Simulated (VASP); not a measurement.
# Na (Im-3m) in VASP: single point with PBEsol

Aim: the single point of Na with PBEsol.

Everything below comes from runs of VASP 6.6.1. Logs are shortened: lines on timing, memory, paths and dates and some standing lists are left out, and cuts for length are marked.

## (1) The cell of the first run

Symmetry: Im-3m, No. 229, cubic system. The conventional cell has a = 4.170 Å, b = 4.170 Å, c = 4.170 Å, α = 90.00°, β = 90.00°, γ = 90.00°. Within 4.7 Å of Na (site symmetry m-3m) lie 14 Na at 3.61 to 4.17 Å.

## (2) Single point, PBEsol

Input file POSCAR:

```
Na
1.0
   -2.0848834222      2.0848834222      2.0848834222
    2.0848834222     -2.0848834222      2.0848834222
    2.0848834222      2.0848834222     -2.0848834222
Na
1
Direct
    0.0000000000      0.0000000000      0.0000000000
```

Input file INCAR.step1:

```
ALGO     = Normal         # electronic algorithm
EDIFF    = 1E-6           # SCF threshold, eV
ENCUT    = 400            # plane-wave cutoff, eV
GGA      = PS             # functional
GGA_COMPAT= F            
ISIF     = 2              # what is computed and relaxed
ISMEAR   = 0              # smearing method
LASPH    = T              # aspherical terms in the spheres
LCHARG   = T              # write CHGCAR
LORBIT   = 11             # projections on sites
LREAL    = F              # projectors in reciprocal space
LWAVE    = F              # write WAVECAR
NBANDS   = 10             # bands
NEDOS    = 2001           # points of the DOS
NELM     = 120            # most SCF steps
PREC     = Accurate       # precision mode
SIGMA    = 0.1            # smearing width, eV
```

Input file KPOINTS.step1:

```
k-points
0
Gamma
  14 14 14
```

Input file INCAR.step2:

```
ALGO     = Normal         # electronic algorithm
EDIFF    = 1E-6           # SCF threshold, eV
ENCUT    = 400            # plane-wave cutoff, eV
GGA      = PS             # functional
GGA_COMPAT= F            
ICHARG   = 11             # starting density
ISIF     = 2              # what is computed and relaxed
ISMEAR   = -5             # smearing method
LASPH    = T              # aspherical terms in the spheres
LCHARG   = F              # write CHGCAR
LORBIT   = 10             # projections on sites
LREAL    = F              # projectors in reciprocal space
LWAVE    = F              # write WAVECAR
NEDOS    = 2001           # points of the DOS
NELM     = 120            # most SCF steps
PREC     = Accurate       # precision mode
SIGMA    = 0.1            # smearing width, eV
```

Input file KPOINTS.step2:

```
k-points
0
Gamma
  21 21 21
```

Potentials or basis: VASP PAW PBE potentials, release 64 (Na_pv).

Started as:

```console
> cat potpaw_PBE.64/Na_pv/POTCAR > POTCAR
> cp INCAR.step1 INCAR
> cp KPOINTS.step1 KPOINTS
> mpirun -np 1 vasp_std > vasp.out
> cp INCAR.step2 INCAR
> cp KPOINTS.step2 KPOINTS
> mpirun -np 1 vasp_std > vasp.out
```

OUTCAR:

```text
EDIFF = 1E-6
   ENCUT = 400
   GGA = PS
   ICHARG = 11
   ISIF = 2
   ISMEAR = -5
   LASPH = T
   LORBIT = 10
   LREAL = F
   NELM = 120
   PREC = Accurate

 ion  position               nearest neighbor table
   1  0.000  0.000  0.000-

  LATTYP: Found a body centered cubic cell.
 ALAT       =     4.1697668444

  Lattice vectors:

 A1 = (  -2.0848834222,   2.0848834222,   2.0848834222)
 A2 = (   2.0848834222,  -2.0848834222,   2.0848834222)
 A3 = (   2.0848834222,   2.0848834222,  -2.0848834222)

Analysis of symmetry for initial positions (statically):
=====================================================================
 Subroutine PRICEL returns:
 Original cell was already a primitive cell.

 Routine SETGRP: Setting up the symmetry group for a
 body centered cubic supercell.

 Subroutine GETGRP returns: Found 48 space group operations
 (whereof 48 operations were pure point group operations)
 out of a pool of 48 trial point group operations.

The static configuration has the point symmetry O_h .

Analysis of symmetry for dynamics (positions and initial velocities):
=====================================================================
 Subroutine PRICEL returns:
 Original cell was already a primitive cell.

 Routine SETGRP: Setting up the symmetry group for a
 body centered cubic supercell.

 Subroutine GETGRP returns: Found 48 space group operations
 (whereof 48 operations were pure point group operations)
 out of a pool of 48 trial point group operations.

The dynamic configuration has the point symmetry O_h .

 Subroutine INISYM returns: Found 48 space group operations
 (whereof 48 operations are pure point group operations),
 and found     1 'primitive' translations

----------------------------------------------------------------------------------------

                                     Primitive cell

  volume of cell :      36.2498

  direct lattice vectors                    reciprocal lattice vectors
    -2.084883422  2.084883422  2.084883422     0.000000000  0.239821563  0.239821563
     2.084883422 -2.084883422  2.084883422     0.239821563  0.000000000  0.239821563
     2.084883422  2.084883422 -2.084883422     0.239821563  0.239821563  0.000000000

  length of vectors
     3.611124015  3.611124015  3.611124015     0.339158906  0.339158906  0.339158906

  position of ions in fractional coordinates (direct lattice)
     0.000000000  0.000000000  0.000000000

  ion indices of the primitive-cell ions
   primitive index   ion index
                 1           1

----------------------------------------------------------------------------------------

 KPOINTS: k-points

Automatic generation of k-mesh.
 Grid dimensions read from file:
 generate k-points for:   21   21   21

 Generating k-lattice:

  Cartesian coordinates                     Fractional coordinates (reciprocal lattice)
     0.000000000  0.011420074  0.011420074     0.047619048  0.000000000  0.000000000
     0.011420074  0.000000000  0.011420074     0.000000000  0.047619048  0.000000000
     0.011420074  0.011420074  0.000000000     0.000000000  0.000000000  0.047619048

  Length of vectors
     0.016150424  0.016150424  0.016150424

  Shift w.r.t. Gamma in fractional coordinates (k-lattice)
     0.000000000  0.000000000  0.000000000

 TETIRR: Found  10986 inequivalent tetrahedra from    55566

 Subroutine IBZKPT returns following result:
 ===========================================

 Found    286 irreducible k-points:

 Following reciprocal coordinates:
            Coordinates               Weight
  0.000000  0.000000  0.000000      1.000000
  0.047619  0.000000  0.000000     12.000000
  0.095238  0.000000  0.000000     12.000000
  0.142857  0.000000  0.000000     12.000000
  0.190476  0.000000  0.000000     12.000000
  0.238095  0.000000  0.000000     12.000000
[... 16 lines left out ...]
  0.142857  0.095238  0.000000     48.000000
  0.190476  0.095238  0.000000     48.000000
 [... further k-points ...]
   k-points           NKPTS =    286   k-points in BZ     NKDIM =    286   number of bands    NBANDS=      7
   number of dos      NEDOS =   2001   number of ions     NIONS =      1
   total plane-waves  NPLWV =  13824
   dimension x,y,z NGX =    24 NGY =   24 NGZ =   24
   dimension x,y,z NGXF=    48 NGYF=   48 NGZF=   48
   ions per type =               1
   NGX,Y,Z   is equivalent  to a cutoff of  11.05, 11.05, 11.05 a.u.
   NGXF,Y,Z  is equivalent  to a cutoff of  22.10, 22.10, 22.10 a.u.
 SYSTEM =  unknown system
   PREC   = accura    normal or accurate (medium, high low for compatibility)
   ISTART =      0    job   : 0-new  1-cont  2-samecut
   ICHARG =     11    charge: 1-file 2-atom 10-const
   ISPIN  =      1    spin polarized calculation?
   LNONCOLLINEAR =      F non collinear calculations
   LSORBIT =      F    spin-orbit coupling
   LASPH  =      T    aspherical Exc in radial PAW
   ENCUT  =  400.0 eV  29.40 Ry    5.42 a.u.   5.89  5.89  5.89*2*pi/ulx,y,z
   NELM   =    120;   NELMIN=  2; NELMDL=  0     # of ELM steps
   EDIFF  = 0.1E-05   stopping-criterion for ELM
   LREAL  =      F    real-space projection
   EDIFFG = 0.1E-04   stopping-criterion for IOM
   NSW    =      0    number of steps for IOM
   IBRION =     -1    ionic relax: 0-MD 1-quasi-New 2-CG
   NFREE  =      0    steps in history (QN), initial steepest desc. (CG)
   ISIF   =      2    stress and relaxation
   ISYM   =      2    0-nonsym 1-usesym 2-fastsym
   POTIM  = 0.5000    time-step for ionic-motion
   TEBEG  =    0.0;   TEEND  =   0.0 temperature during run
   PSTRESS=    0.0 pullay stress
   NELECT =       7.0000    total number of electrons
   NUPDOWN=      -1.0000    fix difference up-down
   EMIN   =  10.00;   EMAX   =-10.00  energy-range for DOS
   EFERMI =   0.00;   METHOD = LEGACY
   ISMEAR =    -5;   SIGMA  =   0.10  broadening in eV -4-tet -1-fermi 0-gaus
   EFERMI_NEDOS =   21; number of points for ismear=-14 and -15
   IALGO  =     38    algorithm
   IMIX   =      4    mixing-type and parameters
     AMIX     =   0.40;   BMIX     =  1.00
     AMIX_MAG =   1.60;   BMIX_MAG =  1.00
  volume/ion in A,a.u.               =      36.25       244.63
  Fermi-wavevector in a.u.,A,eV,Ry     =   0.946250  1.788153 12.182499  0.895388
  Thomas-Fermi vector in A             =   2.074229
   LORBIT       =     10    0 simple, 1 ext, 2 COOP (PROOUT), +10 PAW based schemes
   GGA     = PS    functional components
   LHFCALC =     F    Hartree Fock is set to
   AEXX    =    0.0000 exact exchange contribution
   IVDW    =     0    specifies the selected vdW correction
   LEPSILON=     F    determine dielectric tensor
   LRPA    =     F    only Hartree local field effects (RPA)
 non-spin polarized calculation
 Fermi weights with tetrahedron method with Bloechl corrections
  energy-cutoff  :      400.00
  volume of cell :       36.25
 maximum number of plane-waves:       682

 number of electron       7.0000015 magnetization

 Free energy of the ion-electron system (eV)
  ---------------------------------------------------
  ext. energy  EPLUGINS =         0.00000000
  ---------------------------------------------------
  free energy    TOTEN  =        -1.39861864 eV

  energy without entropy =       -1.39861864  energy(sigma->0) =       -1.39861864

 E-fermi :   0.3896     XC(G=0):  -6.5605

 val. band max:        0.3408961639   @ k =   0.3810   0.0952  -0.0000
 cond. band min:       0.3790875564   @ k =  -0.4286   0.4286   0.0952
 fundamental gap:      0.0381913925
 Fermi energy:         0.3895870654

 k-point     1 :       0.0000    0.0000    0.0000
  band No.  band energies     occupation
      1     -24.3961      2.00000
      2     -24.3961      2.00000
      3     -24.3961      2.00000
      4      -2.9560      2.00000
      5      12.2478      0.00000
      6      12.2478      0.00000
      7      12.2478      0.00000

 k-point     2 :       0.0476    0.0000    0.0000
  band No.  band energies     occupation
      1     -24.3967      2.00000
      2     -24.3962      2.00000
      3     -24.3959      2.00000
      4      -2.9153      2.00000
      5      11.6357      0.00000
      6      11.9346      0.00000
      7      12.0781      0.00000

 k-point     3 :       0.0952    0.0000    0.0000
  band No.  band energies     occupation
      1     -24.3993      2.00000
      2     -24.3970      2.00000
      3     -24.3958      2.00000
      4      -2.7937      2.00000
      5      10.4153      0.00000
      6      11.3657      0.00000
      7      11.7086      0.00000

 k-point     4 :       0.1429    0.0000    0.0000
  band No.  band energies     occupation
      1     -24.4032      2.00000
      2     -24.3983      2.00000
      3     -24.3958      2.00000
      4      -2.5915      2.00000
      5       9.1502      0.00000
      6      10.7940      0.00000
      7      11.2983      0.00000

 k-point     5 :       0.1905    0.0000    0.0000
  band No.  band energies     occupation
      1     -24.4083      2.00000
      2     -24.4000      2.00000
      3     -24.3958      2.00000
      4      -2.3099      2.00000
      5       7.9222      0.00000
      6      10.2742      0.00000
      7      10.9100      0.00000

 k-point     6 :       0.2381    0.0000    0.0000
  band No.  band energies     occupation
      1     -24.4139      2.00000
      2     -24.4020      2.00000
      3     -24.3958      2.00000
      4      -1.9502      2.00000
      5       6.7474      0.00000
      6       9.8211      0.00000
      7      10.5660      0.00000

 k-point     7 :       0.2857    0.0000    0.0000
  band No.  band energies     occupation
      1     -24.4200      2.00000
      2     -24.4040      2.00000
      3     -24.3958      2.00000
      4      -1.5140      2.00000
      5       5.6314      0.00000
      6       9.4402      0.00000
      7      10.2749      0.00000
[... 121 lines left out ...]
 k-point    20 :       0.4286    0.0476    0.0000
  band No.  band energies     occupation
      1     -24.4340      2.00000
      2     -24.4089      2.00000
      3     -24.3961      2.00000
      4       0.5987      0.21427
      5       2.2679      0.00000
      6       8.2046      0.00000
      7       9.5122      0.00000

 k-point    21 :       0.4762    0.0476    0.0000
  band No.  band energies     occupation
      1     -24.4348      2.00000
      2     -24.4092      2.00000
      3     -24.3961      2.00000
      4       1.1499     -0.00749
      5       1.6492      0.00000
      6       8.1674      0.00000
      7       9.4801      0.00000

 k-point    22 :       0.0952    0.0952    0.0000
  band No.  band energies     occupation
      1     -24.4054      2.00000
      2     -24.3982      2.00000
      3     -24.3966      2.00000
      4      -2.4706      2.00000
      5       9.0111      0.00000
      6       9.5112      0.00000
      7      10.9954      0.00000

 k-point    23 :       0.1429    0.0952    0.0000
  band No.  band energies     occupation
      1     -24.4102      2.00000
      2     -24.3998      2.00000
      3     -24.3969      2.00000
      4      -2.1897      2.00000
      5       7.9454      0.00000
      6       8.8743      0.00000
      7      10.5721      0.00000

 k-point    24 :       0.1905    0.0952    0.0000
  band No.  band energies     occupation
      1     -24.4153      2.00000
      2     -24.4018      2.00000
      3     -24.3969      2.00000
      4      -1.8309      2.00000
      5       6.8145      0.00000
      6       8.4107      0.00000
      7      10.1901      0.00000

 [... further k-points ...]

------------------------ aborting loop because EDIFF is reached ----------------------------------------

  FORCE on cell =-STRESS in cart. coord.  units (eV):
  Direction    XX          YY          ZZ          XY          YZ          ZX
  --------------------------------------------------------------------------------------
  -------------------------------------------------------------------------------------
  Total       -0.0462143     -0.0462143     -0.0462143      0.0000000      0.0000000     -0.0000000
  in kB       -2.0425938     -2.0425938     -2.0425938      0.0000000      0.0000000     -0.0000000
  external PRESSURE =      -2.0425938 kB  Pullay stress =       0.0000000 kB

 VOLUME and BASIS-vectors are now :
 -----------------------------------------------------------------------------
  energy-cutoff  :      400.00
  volume of cell :       36.25
      direct lattice vectors                 reciprocal lattice vectors
    -2.084883422  2.084883422  2.084883422     0.000000000  0.239821563  0.239821563
     2.084883422 -2.084883422  2.084883422     0.239821563  0.000000000  0.239821563
     2.084883422  2.084883422 -2.084883422     0.239821563  0.239821563  0.000000000

 POSITION                                       TOTAL-FORCE (eV/Angst)
 -----------------------------------------------------------------------------------
      0.00000      0.00000      0.00000         0.000000      0.000000      0.000000
 -----------------------------------------------------------------------------------
    total drift:                                0.000000      0.000000     -0.000000

  FREE ENERGIE OF THE ION-ELECTRON SYSTEM (eV)
  ---------------------------------------------------
  free  energy   TOTEN  =        -1.3986186401 eV

  energy  without entropy=       -1.3986186401  energy(sigma->0) =       -1.39861864

 total charge

# of ion       s       p       d       tot
------------------------------------------
    1        0.098   5.967   0.000   6.065
```

Run time: 19 s. Hardware: 1 thread of Intel Xeon 8481C, shared host; peak memory 0.17 GiB.

Results:

| Quantity | Value |
| --- | --- |
| Valence electrons inside the program's atomic spheres | Na 6.07 |

Caveat: the PAW data sets were made with another functional, which shifts forces and pressure a little.
